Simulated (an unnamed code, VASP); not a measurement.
Two plane-wave programs on PtS2

```
Pt S
1.0
     3.53800    0.00000    0.00000
    -1.76900    3.06400    0.00000
     0.00000    0.00000   29.68496
Pt S
1 2
Direct
  0.00000 0.00000 0.30318
  0.33333 0.66667 0.34494
  0.66667 0.33333 0.26142
```

Alike in both runs: task single point; functional HSE06; k mesh 6 × 6 × 1; no spin polarisation.

```csv
,VASP,unnamed code
version,VASP 6.6.1,unnamed code
potentials or method,"VASP PAW PBE potentials, release 64 (Pt, S)","plane waves, PAW"
plane-wave cutoff (eV),520,420
occupations,"gaussian, width 0.01 eV",fixed
valence electrons in the cell,22,30
```

|  | VASP | unnamed code | unnamed code less VASP |
| --- | --- | --- | --- |
| gap on the k mesh at the Fermi level (eV) | 2.93 | 2.94 | +0.013 |
| rms of the force components (eV/Å) | 0.158 | 0.141 | -0.0169 |

Atom by atom the forces differ by 0.017 eV/Å (rms over components). VASP's potentials hold 22 valence electrons a cell and the unnamed code's 30, so a difference there can come from the potentials and not from the codes. The unnamed code's warnings: stress exchange threshold loose, stress scf threshold loose.

Spin-orbit coupling is off throughout.

Cost of the runs:

|  | VASP | unnamed code |
| --- | --- | --- |
| wall time | not given | 49 s |
| run on | 1 core | 2 threads |
| processor | Intel Xeon Platinum 8488C (Sapphire Rapids) | AMD EPYC 7R13 (Zen 3) |
| GPUs | none | 1 NVIDIA H100 GPU |
| launch command | `mpirun -np 1 vasp_std > vasp.out` | not recorded |

Each run was timed once on a host shared with other jobs, which can slow it. A run may also have computed things that aren't shown. The unnamed code was a development build. These times show the scale of the cost.
